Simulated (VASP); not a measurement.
# KI6 (Pm-3m) in VASP: single point with PBE

Aim: the single point of KI6 with PBE.

Program: VASP 6.6.1. These are calculated values, not measurements. Logs are shortened: lines on timing, memory, paths and dates and some standing lists are left out, and cuts for length are marked.

### 1 The cell of the first run

It takes space group Pm-3m (No. 221, cubic). Conventional cell: a = 8.399 Å, b = 8.399 Å, c = 8.399 Å, α = 90.00°, β = 90.00°, γ = 90.00°. I (site symmetry 4mm) has 1 I at 2.84 Å within 3.7 Å.

The cell was built from a structure type or drawn by symmetry, and may not be a known phase.

### 2 Single point, PBE

Contents of INCAR:

```
  PREC = Accurate
  ENCUT = 520
  EDIFF = 1E-6
  ISMEAR = 0
  SIGMA = 0.1
  LREAL = False
  LASPH = True
  NELM = 100
  ALGO = Fast
  ISIF = 2
  LWAVE = False
  LCHARG = False
  GGA = PE
  NBANDS = 34
```

Contents of KPOINTS:

```
regular mesh
0
Gamma
  6 6 6
```

Contents of POSCAR:

```
KI6
1.0
    8.3994657316      0.0000000000      0.0000000000
    0.0000000000      8.3994657316      0.0000000000
    0.0000000000      0.0000000000      8.3994657316
K I
1 6
Direct
    0.5000000000      0.5000000000      0.5000000000
    0.0000000000      0.0000000000      0.3311489865
    0.0000000000      0.0000000000      0.6688510135
    0.3311489865      0.0000000000      0.0000000000
    0.6688510135      0.0000000000      0.0000000000
    0.0000000000      0.3311489865      0.0000000000
    0.0000000000      0.6688510135      0.0000000000
```

Potentials or basis: VASP PAW PBE potentials, release 64 (K_sv, I).

On the command line:

```console
$ cat potpaw_PBE.64/K_sv/POTCAR potpaw_PBE.64/I/POTCAR > POTCAR
$ mpirun -np 1 vasp_std > vasp.out
```

OUTCAR:

```text
PREC = Accurate
   ENCUT = 520
   EDIFF = 1E-6
   ISMEAR = 0
   LREAL = False
   LASPH = True
   NELM = 100
   ISIF = 2
   GGA = PE

 ion  position               nearest neighbor table
   1  0.500  0.500  0.500-
   2  0.000  0.000  0.331-   3 2.84
   3  0.000  0.000  0.669-   2 2.84
   4  0.331  0.000  0.000-   5 2.84
   5  0.669  0.000  0.000-   4 2.84
   6  0.000  0.331  0.000-   7 2.84
   7  0.000  0.669  0.000-   6 2.84

  LATTYP: Found a simple cubic cell.
 ALAT       =     8.3994657316

  Lattice vectors:

 A1 = (   8.3994657316,   0.0000000000,   0.0000000000)
 A2 = (   0.0000000000,   8.3994657316,   0.0000000000)
 A3 = (   0.0000000000,   0.0000000000,   8.3994657316)

Analysis of symmetry for initial positions (statically):
=====================================================================
 Subroutine PRICEL returns:
 Original cell was already a primitive cell.

 Routine SETGRP: Setting up the symmetry group for a
 simple cubic supercell.

 Subroutine GETGRP returns: Found 48 space group operations
 (whereof 48 operations were pure point group operations)
 out of a pool of 48 trial point group operations.

The static configuration has the point symmetry O_h .

Analysis of symmetry for dynamics (positions and initial velocities):
=====================================================================
 Subroutine PRICEL returns:
 Original cell was already a primitive cell.

 Routine SETGRP: Setting up the symmetry group for a
 simple cubic supercell.

 Subroutine GETGRP returns: Found 48 space group operations
 (whereof 48 operations were pure point group operations)
 out of a pool of 48 trial point group operations.

The dynamic configuration has the point symmetry O_h .

 Subroutine INISYM returns: Found 48 space group operations
 (whereof 48 operations are pure point group operations),
 and found     1 'primitive' translations

----------------------------------------------------------------------------------------

                                     Primitive cell

  volume of cell :     592.5909

  direct lattice vectors                    reciprocal lattice vectors
     8.399465732  0.000000000  0.000000000     0.119055191  0.000000000  0.000000000
     0.000000000  8.399465732  0.000000000     0.000000000  0.119055191  0.000000000
     0.000000000  0.000000000  8.399465732     0.000000000  0.000000000  0.119055191

  length of vectors
     8.399465732  8.399465732  8.399465732     0.119055191  0.119055191  0.119055191

  position of ions in fractional coordinates (direct lattice)
     0.500000000  0.500000000  0.500000000
     0.000000000  0.000000000  0.331148986
     0.000000000  0.000000000  0.668851014
     0.331148986  0.000000000  0.000000000
     0.668851014  0.000000000  0.000000000
     0.000000000  0.331148986  0.000000000
     0.000000000  0.668851014  0.000000000

  ion indices of the primitive-cell ions
   primitive index   ion index
                 1           1
                 2           2
                 3           3
                 4           4
                 5           5
                 6           6
                 7           7

----------------------------------------------------------------------------------------

 KPOINTS: regular mesh

Automatic generation of k-mesh.
 Grid dimensions read from file:
 generate k-points for:    6    6    6

 Generating k-lattice:

  Cartesian coordinates                     Fractional coordinates (reciprocal lattice)
     0.019842532  0.000000000  0.000000000     0.166666667  0.000000000  0.000000000
     0.000000000  0.019842532  0.000000000     0.000000000  0.166666667  0.000000000
     0.000000000  0.000000000  0.019842532     0.000000000  0.000000000  0.166666667

  Length of vectors
     0.019842532  0.019842532  0.019842532

  Shift w.r.t. Gamma in fractional coordinates (k-lattice)
     0.000000000  0.000000000  0.000000000

 Subroutine IBZKPT returns following result:
 ===========================================

 Found     20 irreducible k-points:

 Following reciprocal coordinates:
            Coordinates               Weight
  0.000000  0.000000  0.000000      1.000000
  0.166667  0.000000  0.000000      6.000000
  0.333333  0.000000  0.000000      6.000000
  0.500000  0.000000  0.000000      3.000000
  0.166667  0.166667  0.000000     12.000000
  0.333333  0.166667  0.000000     24.000000
[... 12 lines left out ...]
  0.500000  0.500000  0.333333      6.000000
  0.500000  0.500000  0.500000      1.000000
   k-points           NKPTS =     20   k-points in BZ     NKDIM =     20   number of bands    NBANDS=     34
   number of dos      NEDOS =    301   number of ions     NIONS =      7
   total plane-waves  NPLWV = 262144
   dimension x,y,z NGX =    64 NGY =   64 NGZ =   64
   dimension x,y,z NGXF=   128 NGYF=  128 NGZF=  128
   ions per type =               1   6
   NGX,Y,Z   is equivalent  to a cutoff of  12.67, 12.67, 12.67 a.u.
   NGXF,Y,Z  is equivalent  to a cutoff of  25.33, 25.33, 25.33 a.u.
 SYSTEM =  unknown system
   PREC   = accura    normal or accurate (medium, high low for compatibility)
   ISTART =      0    job   : 0-new  1-cont  2-samecut
   ICHARG =      2    charge: 1-file 2-atom 10-const
   ISPIN  =      1    spin polarized calculation?
   LNONCOLLINEAR =      F non collinear calculations
   LSORBIT =      F    spin-orbit coupling
   LASPH  =      T    aspherical Exc in radial PAW
   ENCUT  =  520.0 eV  38.22 Ry    6.18 a.u.  15.62 15.62 15.62*2*pi/ulx,y,z
   NELM   =    100;   NELMIN=  2; NELMDL= -5     # of ELM steps
   EDIFF  = 0.1E-05   stopping-criterion for ELM
   LREAL  =      F    real-space projection
   EDIFFG = 0.1E-04   stopping-criterion for IOM
   NSW    =      0    number of steps for IOM
   IBRION =     -1    ionic relax: 0-MD 1-quasi-New 2-CG
   NFREE  =      0    steps in history (QN), initial steepest desc. (CG)
   ISIF   =      2    stress and relaxation
   ISYM   =      2    0-nonsym 1-usesym 2-fastsym
   POTIM  = 0.5000    time-step for ionic-motion
   TEBEG  =    0.0;   TEEND  =   0.0 temperature during run
   PSTRESS=    0.0 pullay stress
   NELECT =      51.0000    total number of electrons
   NUPDOWN=      -1.0000    fix difference up-down
   EMIN   =  10.00;   EMAX   =-10.00  energy-range for DOS
   EFERMI =   0.00;   METHOD = LEGACY
   ISMEAR =     0;   SIGMA  =   0.10  broadening in eV -4-tet -1-fermi 0-gaus
   EFERMI_NEDOS =   21; number of points for ismear=-14 and -15
   IALGO  =     68    algorithm
   IMIX   =      4    mixing-type and parameters
     AMIX     =   0.40;   BMIX     =  1.00
     AMIX_MAG =   1.60;   BMIX_MAG =  1.00
  volume/ion in A,a.u.               =      84.66       571.29
  Fermi-wavevector in a.u.,A,eV,Ry     =   0.722792  1.365878  7.108065  0.522428
  Thomas-Fermi vector in A             =   1.812844
   LORBIT       =      0    0 simple, 1 ext, 2 COOP (PROOUT), +10 PAW based schemes
   GGA     = PE    functional components
   LHFCALC =     F    Hartree Fock is set to
   AEXX    =    0.0000 exact exchange contribution
   IVDW    =     0    specifies the selected vdW correction
   LEPSILON=     F    determine dielectric tensor
   LRPA    =     F    only Hartree local field effects (RPA)
 non-spin polarized calculation
 RMM-DIIS sequential band-by-band and
 Gauss-broadening in eV      SIGMA  =   0.10
  energy-cutoff  :      520.00
  volume of cell :      592.59
 maximum number of plane-waves:     15986
 NGX is ok and might be reduce to    64
   NGX = 31   NGY = 31   NGZ = 31

 number of electron      50.9999992 magnetization

 Free energy of the ion-electron system (eV)
  ---------------------------------------------------
  ext. energy  EPLUGINS =         0.00000000
  ---------------------------------------------------
  free energy    TOTEN  =       -10.87300150 eV

  energy without entropy =      -10.86107824  energy(sigma->0) =      -10.86703987

 E-fermi :  -0.6075     XC(G=0):  -4.9944

 val. band max:       -0.6859532031   @ k =   0.5000   0.3333   0.0000
 cond. band min:      -0.5916921420   @ k =   0.5000   0.1667   0.1667
 fundamental gap:      0.0942610610
 Fermi energy:        -0.6075386075

 k-point     1 :       0.0000    0.0000    0.0000
  band No.  band energies     occupation
      1     -33.6561      2.00000
      2     -17.0879      2.00000
      3     -17.0879      2.00000
      4     -17.0879      2.00000
      5     -13.7779      2.00000
      6     -13.4640      2.00000
[... 26 lines left out ...]
     33       3.6962      0.00000
     34       3.6991      0.00000

 k-point     2 :       0.1667    0.0000    0.0000
  band No.  band energies     occupation
      1     -33.6561      2.00000
      2     -17.0879      2.00000
      3     -17.0879      2.00000
      4     -17.0879      2.00000
      5     -13.7627      2.00000
      6     -13.4840      2.00000
[... 26 lines left out ...]
     33       3.6551      0.00000
     34       3.6565      0.00000

 k-point     3 :       0.3333    0.0000    0.0000
  band No.  band energies     occupation
      1     -33.6561      2.00000
      2     -17.0879      2.00000
      3     -17.0879      2.00000
      4     -17.0879      2.00000
      5     -13.7235      2.00000
      6     -13.5327      2.00000
[... 26 lines left out ...]
     33       3.5955      0.00000
     34       3.6261      0.00000

 k-point     4 :       0.5000    0.0000    0.0000
  band No.  band energies     occupation
      1     -33.6561      2.00000
      2     -17.0879      2.00000
      3     -17.0879      2.00000
      4     -17.0879      2.00000
      5     -13.6938      2.00000
      6     -13.5670      2.00000
[... 26 lines left out ...]
     33       3.5699      0.00000
     34       3.6530      0.00000

 k-point     5 :       0.1667    0.1667    0.0000
  band No.  band energies     occupation
      1     -33.6561      2.00000
      2     -17.0879      2.00000
      3     -17.0879      2.00000
      4     -17.0879      2.00000
      5     -13.7477      2.00000
      6     -13.4918      2.00000
[... 473 lines left out ...]
 k-point    18 :       0.5000    0.3333    0.3333
  band No.  band energies     occupation
      1     -33.6561      2.00000
      2     -17.0879      2.00000
      3     -17.0879      2.00000
      4     -17.0879      2.00000
      5     -13.6024      2.00000
      6     -13.5669      2.00000
[... 26 lines left out ...]
     33       3.6060      0.00000
     34       3.6467      0.00000

 k-point    19 :       0.5000    0.5000    0.3333
  band No.  band energies     occupation
      1     -33.6561      2.00000
      2     -17.0879      2.00000
      3     -17.0879      2.00000
      4     -17.0879      2.00000
      5     -13.5737      2.00000
      6     -13.5669      2.00000
[... 26 lines left out ...]
     33       3.4741      0.00000
     34       3.6290      0.00000

 k-point    20 :       0.5000    0.5000    0.5000
  band No.  band energies     occupation
      1     -33.6561      2.00000
      2     -17.0879      2.00000
      3     -17.0879      2.00000
      4     -17.0879      2.00000
      5     -13.5669      2.00000
      6     -13.5669      2.00000
[... 26 lines left out ...]
     33       3.5285      0.00000
     34       3.5418      0.00000

------------------------ aborting loop because EDIFF is reached ----------------------------------------

  FORCE on cell =-STRESS in cart. coord.  units (eV):
  Direction    XX          YY          ZZ          XY          YZ          ZX
  --------------------------------------------------------------------------------------
  -------------------------------------------------------------------------------------
  Total       -0.0124699     -0.0124699     -0.0124699      0.0000000      0.0000000      0.0000000
  in kB       -0.0337146     -0.0337146     -0.0337146      0.0000000      0.0000000      0.0000000
  external PRESSURE =      -0.0337146 kB  Pullay stress =       0.0000000 kB

 VOLUME and BASIS-vectors are now :
 -----------------------------------------------------------------------------
  energy-cutoff  :      520.00
  volume of cell :      592.59
      direct lattice vectors                 reciprocal lattice vectors
     8.399465732  0.000000000  0.000000000     0.119055191  0.000000000  0.000000000
     0.000000000  8.399465732  0.000000000     0.000000000  0.119055191  0.000000000
     0.000000000  0.000000000  8.399465732     0.000000000  0.000000000  0.119055191

 POSITION                                       TOTAL-FORCE (eV/Angst)
 -----------------------------------------------------------------------------------
      4.19973      4.19973      4.19973         0.000000     -0.000000      0.000000
      0.00000      0.00000      2.78147         0.000000     -0.000000      0.011498
      0.00000      0.00000      5.61799         0.000000     -0.000000     -0.011498
      2.78147      0.00000      0.00000         0.011498     -0.000000      0.000000
      5.61799      0.00000      0.00000        -0.011498     -0.000000      0.000000
      0.00000      2.78147      0.00000         0.000000      0.011498     -0.000000
      0.00000      5.61799      0.00000         0.000000     -0.011498      0.000000
 -----------------------------------------------------------------------------------
    total drift:                                0.000000     -0.000000      0.000000

  FREE ENERGIE OF THE ION-ELECTRON SYSTEM (eV)
  ---------------------------------------------------
  free  energy   TOTEN  =       -10.8730015021 eV

  energy  without entropy=      -10.8610782356  energy(sigma->0) =      -10.86703987
```

It took 5.2 min on 1 thread of AMD EPYC 9R45 (Zen 5), shared host; peak memory 0.73 GiB.

Results:

| Item | Value |
| --- | --- |
| Free energy | -10.8730 eV |
| Pressure | 0.0 GPa |
| Largest force | 0.011 eV/Å |
| Band gap on the k mesh | zero (an odd number of electrons rules out a gap without spin polarisation) |

Forces in eV/Å, atoms in the order of the input:
```
K    0.000  0.000  0.000
I    0.000  0.000  0.011
I    0.000  0.000 -0.011
I    0.011  0.000  0.000
I   -0.011  0.000  0.000
I    0.000  0.011  0.000
I    0.000 -0.011  0.000
```

Caveat: spin-orbit coupling is left out, which moves the levels of the heavy elements; an odd number of electrons without spin polarisation forces a metal; a magnetic or distorted state may lie lower.
